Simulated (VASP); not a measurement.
# SiC (F222) in VASP: a series of runs

SiC is run at these levels: PBE; tasks: single point.

All numbers are computed with VASP 6.6.1; they aren't measurements. Logs are shortened: lines on timing, memory, paths and dates and some standing lists are left out, and cuts for length are marked.

## Step 1: The cell of the first run

Symmetry: F222, No. 22, orthorhombic system. Conventional cell: a = 3.986 Å, b = 4.555 Å, c = 4.599 Å, α = 90.00°, β = 90.00°, γ = 90.00°. Within 2.5 Å of Si (site symmetry 222) lie 4 C at 1.90 Å. Within 2.5 Å of C (site symmetry 222) lie 4 Si at 1.90 Å.

## Step 2: Single point, PBE

File INCAR:

```
SYSTEM = SiC
ALGO = Normal ; EDIFF = 1E-6
ENCUT = 600 ; GGA = PE
GGA_COMPAT = .False. ; ISIF = 2
ISMEAR = 0 ; LASPH = .True.
LCHARG = .True. ; LELF = .True.
LREAL = .False. ; LVHAR = .True.
LWAVE = .False. ; NBANDS = 11
NELM = 120 ; PREC = Accurate
SIGMA = 0.05
```

File KPOINTS:

```
k-points
0
Gamma
  10 10 10
  0 0 0
```

File POSCAR:

```
SiC
1.0
    0.0000000000      2.2774530407      2.2993516276
    1.9927714106      0.0000000000      2.2993516276
    1.9927714106      2.2774530407      0.0000000000
Si C
1 1
Direct
    0.0000000000      0.0000000000      0.0000000000
    0.7500000000      0.7500000000      0.7500000000
```

Potentials or basis: VASP PAW PBE potentials, release 64 (Si, C).

Started as:

```bash
> cat potpaw_PBE.64/Si/POTCAR potpaw_PBE.64/C/POTCAR > POTCAR
> mpirun -np 1 vasp_std > vasp.out
```

OUTCAR:

```text
SYSTEM = SiC
   EDIFF = 1E-6
   ENCUT = 600
   GGA = PE
   ISIF = 2
   ISMEAR = 0
   LASPH = .True.
   LREAL = .False.
   NELM = 120
   PREC = Accurate

 ion  position               nearest neighbor table
   1  0.000  0.000  0.000-   2 1.90   2 1.90   2 1.90   2 1.90
   2  0.750  0.750  0.750-   1 1.90   1 1.90   1 1.90   1 1.90

  LATTYP: Found a face centered orthorhombic cell.
 ALAT       =     3.9855428212
 B/A-ratio  =     1.1428571429
 C/A-ratio  =     1.1538461538

  Lattice vectors:

 A1 = (   0.0000000000,   2.2774530407,   2.2993516276)
 A2 = (   1.9927714106,   0.0000000000,   2.2993516276)
 A3 = (   1.9927714106,   2.2774530407,   0.0000000000)

Analysis of symmetry for initial positions (statically):
=====================================================================
 Subroutine PRICEL returns:
 Original cell was already a primitive cell.

 Routine SETGRP: Setting up the symmetry group for a
 face centered orthorhombic supercell.

 Subroutine GETGRP returns: Found  4 space group operations
 (whereof  4 operations were pure point group operations)
 out of a pool of  8 trial point group operations.

The static configuration has the point symmetry D_2 .

Analysis of symmetry for dynamics (positions and initial velocities):
=====================================================================
 Subroutine PRICEL returns:
 Original cell was already a primitive cell.

 Routine SETGRP: Setting up the symmetry group for a
 face centered orthorhombic supercell.

 Subroutine GETGRP returns: Found  4 space group operations
 (whereof  4 operations were pure point group operations)
 out of a pool of  8 trial point group operations.

The dynamic configuration has the point symmetry D_2 .

 Subroutine INISYM returns: Found  4 space group operations
 (whereof  4 operations are pure point group operations),
 and found     1 'primitive' translations

----------------------------------------------------------------------------------------

                                     Primitive cell

  volume of cell :      20.8710

  direct lattice vectors                    reciprocal lattice vectors
     0.000000000  2.277453041  2.299351628    -0.250906851  0.219543495  0.217452604
     1.992771411  0.000000000  2.299351628     0.250906851 -0.219543495  0.217452604
     1.992771411  2.277453041  0.000000000     0.250906851  0.219543495 -0.217452604

  length of vectors
[... 83 lines left out ...]
   LREAL  =      F    real-space projection
   EDIFFG = 0.1E-04   stopping-criterion for IOM
   NSW    =      0    number of steps for IOM
   IBRION =     -1    ionic relax: 0-MD 1-quasi-New 2-CG
   NFREE  =      0    steps in history (QN), initial steepest desc. (CG)
   ISIF   =      2    stress and relaxation
   ISYM   =      2    0-nonsym 1-usesym 2-fastsym
   POTIM  = 0.5000    time-step for ionic-motion
   TEBEG  =    0.0;   TEEND  =   0.0 temperature during run
   PSTRESS=    0.0 pullay stress
   NELECT =       8.0000    total number of electrons
   NUPDOWN=      -1.0000    fix difference up-down
   EMIN   =  10.00;   EMAX   =-10.00  energy-range for DOS
   EFERMI =   0.00;   METHOD = LEGACY
   ISMEAR =     0;   SIGMA  =   0.05  broadening in eV -4-tet -1-fermi 0-gaus
   EFERMI_NEDOS =   21; number of points for ismear=-14 and -15
   IALGO  =     38    algorithm
   IMIX   =      4    mixing-type and parameters
     AMIX     =   0.40;   BMIX     =  1.00
     AMIX_MAG =   1.60;   BMIX_MAG =  1.00
  volume/ion in A,a.u.               =      10.44        70.42
  Fermi-wavevector in a.u.,A,eV,Ry     =   1.189207  2.247275 19.241534  1.414213
  Thomas-Fermi vector in A             =   2.325319
   LORBIT       =      0    0 simple, 1 ext, 2 COOP (PROOUT), +10 PAW based schemes
   GGA     = PE    functional components
   LHFCALC =     F    Hartree Fock is set to
   AEXX    =    0.0000 exact exchange contribution
   IVDW    =     0    specifies the selected vdW correction
   LEPSILON=     F    determine dielectric tensor
   LRPA    =     F    only Hartree local field effects (RPA)
 non-spin polarized calculation
 Gauss-broadening in eV      SIGMA  =   0.05
  energy-cutoff  :      600.00
  volume of cell :       20.87
 maximum number of plane-waves:       720
 NGX is ok and might be reduce to    28
   NGX = 13   NGY = 13   NGZ = 13

 number of electron       8.0000000 magnetization

 Free energy of the ion-electron system (eV)
  ---------------------------------------------------
  ext. energy  EPLUGINS =         0.00000000
  ---------------------------------------------------
  free energy    TOTEN  =       -14.88425979 eV

  energy without entropy =      -14.88425237  energy(sigma->0) =      -14.88425608

 E-fermi :   8.6657     XC(G=0): -11.3411

 val. band max:        8.5945100315   @ k =   0.0000   0.0000   0.0000
 cond. band min:       8.7369356665   @ k =   0.0000   0.5000   0.5000
 fundamental gap:      0.1424256350
 Fermi energy:         8.6657228448

 k-point     1 :       0.0000    0.0000    0.0000
  band No.  band energies     occupation
      1      -7.2970      2.00000
      2       7.7826      2.00000
      3       7.8790      2.00000
      4       8.5945      1.95601
      5      14.0870      0.00000
      6      15.0877      0.00000
      7      15.5093      0.00000
      8      15.5193      0.00000
      9      20.4833      0.00000
     10      23.3360      0.00000
     11      23.4983      0.00000
[... 309 lines left out ...]
 k-point    24 :       0.4000    0.3000    0.0000
  band No.  band energies     occupation
      1      -4.4157      2.00000
      2       2.0407      2.00000
      3       5.2219      2.00000
      4       6.0216      2.00000
      5      11.3657      0.00000
      6      14.4545      0.00000
      7      18.0635      0.00000
      8      20.1349      0.00000
      9      21.8855      0.00000
     10      25.7442      0.00000
     11      27.8859      0.00000

 [... further k-points ...]
[... 5 lines left out ...]
  --------------------------------------------------------------------------------------
  -------------------------------------------------------------------------------------
  Total        2.2701996     -0.9481535     -1.4565822      0.0000000      0.0000000      0.0000000
  in kB      174.2738898    -72.7858437   -111.8158231      0.0000000      0.0000000      0.0000000
  external PRESSURE =      -3.4425924 kB  Pullay stress =       0.0000000 kB

 VOLUME and BASIS-vectors are now :
 -----------------------------------------------------------------------------
  energy-cutoff  :      600.00
  volume of cell :       20.87
      direct lattice vectors                 reciprocal lattice vectors
     0.000000000  2.277453041  2.299351628    -0.250906851  0.219543495  0.217452604
     1.992771411  0.000000000  2.299351628     0.250906851 -0.219543495  0.217452604
     1.992771411  2.277453041  0.000000000     0.250906851  0.219543495 -0.217452604

 POSITION                                       TOTAL-FORCE (eV/Angst)
 -----------------------------------------------------------------------------------
      0.00000      0.00000      0.00000        -0.000000     -0.000000     -0.000000
      2.98916      3.41618      3.44903         0.000000      0.000000      0.000000
 -----------------------------------------------------------------------------------
    total drift:                                0.000000      0.000000      0.000000

  FREE ENERGIE OF THE ION-ELECTRON SYSTEM (eV)
  ---------------------------------------------------
  free  energy   TOTEN  =       -14.8842597869 eV

  energy  without entropy=      -14.8842523660  energy(sigma->0) =      -14.88425608
```

It took 56 s on 1 thread of Intel Xeon 8259CL, shared host; peak memory 0.18 GiB.

What came out:

```
Free energy            : -14.8843 eV
Pressure               : -0.3 GPa
Band gap on the k mesh : 0.14 eV (least direct gap 4.41 eV)
```

Caveat: the cell differs from its parent crystal (strain +e along x and -e along y -0.0700, strain +e along z and -e/2 along x and y +0.0400); the stress differs along the axes, from -11 to 17 GPa; semilocal functionals underestimate gaps, and a narrow one can read as zero. A k mesh can miss the band edges.

## Step 3: Single point, PBE

File INCAR:

```
ALGO = Normal
EDIFF = 1E-6
ENCUT = 600
GGA = PE
GGA_COMPAT = F
ISIF = 2
ISMEAR = 0
LASPH = T
LCHARG = F
LREAL = F
LWAVE = F
NBANDS = 11
NELM = 120
PREC = Accurate
SIGMA = 0.05
```

File KPOINTS:

```
k-points
0
Gamma
  10 10 10
```

File POSCAR:

```
SiC
1.0
    0.0000000000      2.2336558669      2.2446051603
    2.0913150518      0.0000000000      2.2446051603
    2.0913150518      2.2336558669      0.0000000000
Si C
1 1
Direct
    0.0000000000      0.0000000000      0.0000000000
    0.7500000000      0.7500000000      0.7500000000
```

Potentials or basis: VASP PAW PBE potentials, release 64 (Si, C).

Started as:

```bash
> cat potpaw_PBE.64/Si/POTCAR potpaw_PBE.64/C/POTCAR > POTCAR
> mpirun -np 1 vasp_std > vasp.out
```

Run time: 85 s. Hardware: 1 thread of Intel Xeon 8259CL, shared host; peak memory 0.18 GiB.

It converged, with:

* Free energy: -15.0144 eV
* Pressure: -0.2 GPa
* Band gap on the k mesh: 0.71 eV (least direct gap 4.45 eV)

Stress tensor (GPa, compression positive):
```
 9.93  0.00  0.00
 0.00 -4.46  0.00
 0.00  0.00 -6.08
```

Levels at points of the mesh, in eV from the valence-band top:
| k point | band 2 | band 3 | band 4 | band 5 | band 6 | band 7 |
| --- | --- | --- | --- | --- | --- | --- |
| (0.00, 0.00, 0.00) | -0.44 | -0.39 | 0.00 | 5.76 | 6.81 | 7.01 |
| (0.50, 0.00, 0.00) | -8.74 | -1.72 | -0.96 | 4.72 | 6.40 | 7.70 |
| (0.50, 0.50, 0.00) | -8.35 | -3.20 | -3.11 | 1.34 | 4.43 | 12.67 |
| (0.50, 0.00, 0.50) | -8.28 | -3.26 | -3.16 | 1.30 | 4.35 | 12.57 |
| (0.00, 0.50, 0.50) | -7.47 | -3.92 | -3.91 | 0.71 | 3.20 | 13.31 |

Caveat: the cell differs from its parent crystal (strain +e along x and -e along y -0.0350, strain +e along z and -e/2 along x and y +0.0200); the stress differs along the axes, from -6 to 10 GPa; semilocal functionals underestimate gaps, and a narrow one can read as zero.

## Step 4: Single point, PBE

File INCAR:

```
PREC = Accurate
ENCUT = 600
EDIFF = 1E-6
ISMEAR = 0
SIGMA = 0.05
LREAL = F
LASPH = T
NELM = 120
ALGO = Normal
ISIF = 2
LWAVE = F
LCHARG = F
GGA = PE
NBANDS = 11
GGA_COMPAT = F
```

File KPOINTS:

```
regular mesh
0
Gamma
  10 10 10
```

File POSCAR:

```
SiC
1.0
    0.0000000000      2.2336558669      2.3212502146
    2.0146699976      0.0000000000      2.3212502146
    2.0146699976      2.2336558669      0.0000000000
Si C
1 1
Direct
    0.0000000000      0.0000000000      0.0000000000
    0.7500000000      0.7500000000      0.7500000000
```

Started as:

```bash
> cat potpaw_PBE.64/Si/POTCAR potpaw_PBE.64/C/POTCAR > POTCAR
> mpirun -np 1 vasp_std > vasp.out
```

Run time: 83 s. Hardware: 1 thread of Intel Xeon 8259CL, shared host; peak memory 0.18 GiB.

The run converged. Its results:

| Quantity | Value |
| --- | --- |
| Free energy | -14.9018 eV |
| Pressure | -0.3 GPa |
| Band gap on the k mesh | 0.25 eV (least direct gap 4.41 eV) |

Stress tensor (GPa, compression positive):
```
 16.36   0.00   0.00
  0.00  -1.05   0.00
  0.00   0.00 -16.07
```

Levels at points of the mesh, in eV from the valence-band top:
| k point | band 2 | band 3 | band 4 | band 5 | band 6 | band 7 |
| --- | --- | --- | --- | --- | --- | --- |
| (0.00, 0.00, 0.00) | -0.89 | -0.52 | 0.00 | 5.52 | 6.56 | 6.90 |
| (0.50, 0.00, 0.00) | -8.97 | -2.25 | -0.88 | 3.98 | 5.97 | 8.34 |
| (0.50, 0.50, 0.00) | -8.99 | -3.01 | -2.90 | 1.51 | 4.85 | 12.08 |
| (0.50, 0.00, 0.50) | -8.51 | -3.46 | -3.25 | 1.16 | 4.21 | 11.27 |
| (0.00, 0.50, 0.50) | -7.23 | -4.52 | -4.43 | 0.25 | 2.37 | 12.41 |

Caveat: the cell differs from its parent crystal (strain +e along x and -e along y -0.0700, strain +e along z and -e/2 along x and y +0.0200); the stress differs along the axes, from -16 to 16 GPa; semilocal functionals underestimate gaps, and a narrow one can read as zero.

## Step 5: Single point, PBE

File INCAR:

```
ALGO     = Normal         # electronic algorithm
EDIFF    = 1E-6           # SCF threshold, eV
ENCUT    = 600            # plane-wave cutoff, eV
GGA      = PE             # functional
GGA_COMPAT= F            
ISIF     = 2              # what is computed and relaxed
ISMEAR   = 0              # smearing method
LASPH    = T              # aspherical terms in the spheres
LCHARG   = F              # write CHGCAR
LREAL    = F              # projectors in reciprocal space
LWAVE    = F              # write WAVECAR
NBANDS   = 11             # bands
NELM     = 120            # most SCF steps
PREC     = Accurate       # precision mode
SIGMA    = 0.05           # smearing width, eV
```

File KPOINTS:

```
k-points
0
Gamma
  10 10 10
```

File POSCAR:

```
SiC
1.0
    0.0000000000      2.1460615191      2.3267248613
    2.0967896985      0.0000000000      2.3267248613
    2.0967896985      2.1460615191      0.0000000000
Si C
1 1
Direct
    0.0000000000      0.0000000000      0.0000000000
    0.7500000000      0.7500000000      0.7500000000
```

Started as:

```bash
> cat potpaw_PBE.64/Si/POTCAR potpaw_PBE.64/C/POTCAR > POTCAR
> mpirun -np 1 vasp_std > vasp.out
```

Run time: 90 s. Hardware: 1 thread of Intel Xeon 8259CL, shared host; peak memory 0.18 GiB.

It converged, with:

```yaml
Free_energy: -14.9510 eV
Pressure: -0.1 GPa
Band_gap_on_the_k_mesh: 0.72 eV (least direct gap 4.44 eV)
```

Stress tensor (GPa, compression positive):
```
 11.21   0.00   0.00
  0.00   7.45   0.00
  0.00   0.00 -18.94
```

Levels at points of the mesh, in eV from the valence-band top:
| k point | band 1 | band 2 | band 3 | band 4 | band 5 | band 6 | band 7 | band 8 | band 9 |
| --- | --- | --- | --- | --- | --- | --- | --- | --- | --- |
| (0.00, 0.00, 0.00) | -15.63 | -0.78 | -0.11 | 0.00 | 5.68 | 6.83 | 6.91 | 7.07 | 12.48 |
| (0.50, 0.00, 0.00) | -12.08 | -8.78 | -1.96 | -0.76 | 4.25 | 6.89 | 7.67 | 9.78 | 15.24 |
| (0.50, 0.50, 0.00) | -11.12 | -8.83 | -2.80 | -2.78 | 1.66 | 5.03 | 13.26 | 13.45 | 14.09 |
| (0.50, 0.00, 0.50) | -10.50 | -7.82 | -3.73 | -3.54 | 0.93 | 3.65 | 11.81 | 14.18 | 14.89 |
| (0.00, 0.50, 0.50) | -10.33 | -7.54 | -3.97 | -3.81 | 0.72 | 3.24 | 12.06 | 14.57 | 14.61 |

Caveat: the cell differs from its parent crystal (strain +e along x and -e along y -0.0525, strain +e along z and -e/2 along x and y -0.0200); the stress differs along the axes, from -19 to 11 GPa; semilocal functionals underestimate gaps, and a narrow one can read as zero.

## Step 6: Single point, PBE

File INCAR:

```
SYSTEM = SiC
ALGO = Normal ; EDIFF = 1E-6
ENCUT = 600 ; GGA = PE
GGA_COMPAT = .FALSE. ; ISIF = 2
ISMEAR = 0 ; LASPH = .TRUE.
LCHARG = .FALSE. ; LREAL = .FALSE.
LWAVE = .FALSE. ; NBANDS = 11
NELM = 120 ; PREC = Accurate
SIGMA = 0.05
```

File KPOINTS:

```
k-points
0
G
  10 10 10
  0 0 0
```

File POSCAR:

```
SiC
1.0
    0.0000000000      2.1022643453      2.2719783940
    2.1953333397      0.0000000000      2.2719783940
    2.1953333397      2.1022643453      0.0000000000
Si C
1 1
Direct
    0.0000000000      0.0000000000      0.0000000000
    0.7500000000      0.7500000000      0.7500000000
```

Potentials or basis: VASP PAW PBE potentials, release 64 (Si, C).

Started as:

```bash
> cat potpaw_PBE.64/Si/POTCAR potpaw_PBE.64/C/POTCAR > POTCAR
> mpirun -np 1 vasp_std > vasp.out
```

Wall time 82 s (1 thread of Intel Xeon 8259CL, shared host); peak memory 0.18 GiB.

It converged, with:

```yaml
Free_energy: -15.0121 eV
Pressure: -0.2 GPa
Band_gap_on_the_k_mesh: 0.77 eV (least direct gap 4.45 eV)
```

Stress tensor (GPa, compression positive):
```
  0.63   0.00   0.00
  0.00   9.26   0.00
  0.00   0.00 -10.42
```

Levels at points of the mesh, in eV from the valence-band top:
```csv
k point,band 1,band 2,band 3,band 4,band 5,band 6,band 7,band 8
"(0.00, 0.00, 0.00)",-15.56,-0.52,-0.24,0.00,5.78,6.85,6.99,7.06
"(0.50, 0.00, 0.00)",-12.04,-8.72,-1.71,-0.92,4.70,6.58,7.62,9.78
"(0.50, 0.50, 0.00)",-10.88,-8.47,-3.04,-2.98,1.47,4.66,13.10,13.69
"(0.50, 0.00, 0.50)",-10.30,-7.51,-3.87,-3.80,0.77,3.32,12.88,13.97
"(0.00, 0.50, 0.50)",-10.62,-8.05,-3.43,-3.30,1.16,4.08,12.40,14.09
```

Caveat: the cell differs from its parent crystal (strain +e along x and -e along y -0.0175, strain +e along z and -e/2 along x and y -0.0400); the stress differs along the axes, from -10 to 9 GPa; semilocal functionals underestimate gaps, and a narrow one can read as zero. A k mesh can miss the band edges.

## Step 7: Summary

```tsv
cell	gap on the mesh (eV)	pressure (GPa)
a = 3.236, b = 3.043, c = 3.026 Å, angles 64.5, 58.0, 57.5°, 2 atoms	0.14	-0.3
a = 3.167, b = 3.068, c = 3.060 Å, angles 62.2, 59.0, 58.8°, 2 atoms	0.71	-0.2
a = 3.221, b = 3.074, c = 3.008 Å, angles 64.0, 59.0, 57.0°, 2 atoms	0.25	-0.3
a = 3.165, b = 3.132, c = 3.000 Å, angles 62.1, 61.0, 56.9°, 2 atoms	0.72	-0.1
a = 3.095, b = 3.159, c = 3.040 Å, angles 59.9, 62.0, 58.1°, 2 atoms	0.77	-0.2
```

Alike in all rows: task single point; level PBE; potentials or basis VASP PAW PBE potentials, release 64 (Si, C); no spin polarisation; k mesh 10 × 10 × 10; cutoff (eV) 600; smearing gaussian 0.05 eV.

Caveats: semilocal functionals underestimate gaps, and a narrow one can read as zero; the stress differs along the axes, from -11 to 17 GPa (at least some runs); the stress differs along the axes, from -6 to 10 GPa (at least some runs); the stress differs along the axes, from -16 to 16 GPa (at least some runs); the stress differs along the axes, from -19 to 11 GPa (at least some runs); the stress differs along the axes, from -10 to 9 GPa (at least some runs).

Total energies depend on the potentials used, so only differences within one code and one set of settings carry meaning.
